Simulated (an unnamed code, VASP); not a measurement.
# Two plane-wave programs on H

```xyz
2
Lattice="0.0000 1.5059 1.5059 1.5059 0.0000 1.5059 1.5059 1.5059 0.0000" Properties=species:S:1:pos:R:3 pbc="T T T"
H     0.0000    0.0000    0.0000
H     0.7530    0.7530    0.8030
```

Alike in both runs: task electric field gradients; functional PBE; k mesh 14 × 14 × 14; occupations fermi-dirac, width 0.05 eV; no spin polarisation.

```csv
,VASP,unnamed code
version,VASP 6.6.1,unnamed code
potentials or method,"VASP PAW PBE potentials, release 64 (H_h)","PAW with the unnamed code's default frozen-core files, scalar-relativistic"
plane-wave cutoff (eV),1000,420
valence electrons in the cell,2,2
```

|  | VASP | unnamed code | unnamed code less VASP |
| --- | --- | --- | --- |
| rms of the force components (eV/Å) | 0.124 | 0.124 | +0.0002 |
| size of Vzz on the site where it differs most (V/Å²) | 0.2 | 0.2 | +0.01 |

Atom by atom the forces differ by 0.000 eV/Å (rms over components). The functional is the same, so the differences come from potentials, cutoffs and numerics.
